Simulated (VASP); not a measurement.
Write the native input for VASP 6.6.1 that does the following.

| Property | Result |
| --- | --- |
| Task | relaxation of cell and atoms |
| Functional | LDA |
| Potentials or basis | VASP PAW LDA potentials, release 64 (Cu_sv_GW) |
| Cutoff | 820 eV |
| k mesh | 21 × 21 × 21 |
| Occupations | fermi-dirac, width 0.05 eV |
| Spin | no spin polarisation |
| Dipole correction | no |
| Further INCAR settings | ALGO = Normal; EDIFF = 1e-07; IBRION = 2; EDIFFG = -0.005; NSW = 60; ISIF = 3 |

The structure of Cu lies in POSCAR:

```
Cu
1.0
    0.0000000000      1.8074791684      1.8074791684
    1.8074791684      0.0000000000      1.8074791684
    1.8074791684      1.8074791684      0.0000000000
Cu
1
Direct
    0.0000000000      0.0000000000      0.0000000000
```

These files were run (other wordings do the same):

INCAR

```
PREC = Accurate
ENCUT = 820
EDIFF = 1E-7
ISMEAR = -1
SIGMA = 0.05
LREAL = False
LASPH = True
NELM = 120
ALGO = Normal
ISIF = 3
LWAVE = False
LCHARG = False
GGA = CA
IBRION = 2
NSW = 60
EDIFFG = -0.005
GGA_COMPAT = False
NELMIN = 4
```

KPOINTS

```
regular mesh
0
Gamma
  21 21 21
```

Potentials or basis: VASP PAW LDA potentials, release 64 (Cu_sv_GW).

Command:

```sh
$ cat potpaw_LDA.64/Cu_sv_GW/POTCAR > POTCAR
$ mpirun -np 1 vasp_std > vasp.out
```

It gave:

| Item | Value |
| --- | --- |
| Relaxed volume | 10.89 Å³/atom |
| Relaxed cell | a = 2.488 Å, b = 2.488 Å, c = 2.488 Å, α = 60.00°, β = 60.00°, γ = 60.00° |
| Space group after relaxing (to 0.1 Å) | Fm-3m (No. 225) |
| Energy gained by relaxing | 42.5 meV/atom |
| Ionic steps | 8 |
| Pressure after relaxing | 0.0 GPa |
| Band gap on the k mesh | zero (an odd number of electrons rules out a gap without spin polarisation) |

Run time: 2.4 min on 1 thread of Intel(R) Xeon(R) 6975P-C (Granite Rapids) (shared host), peak memory 0.24 GiB.
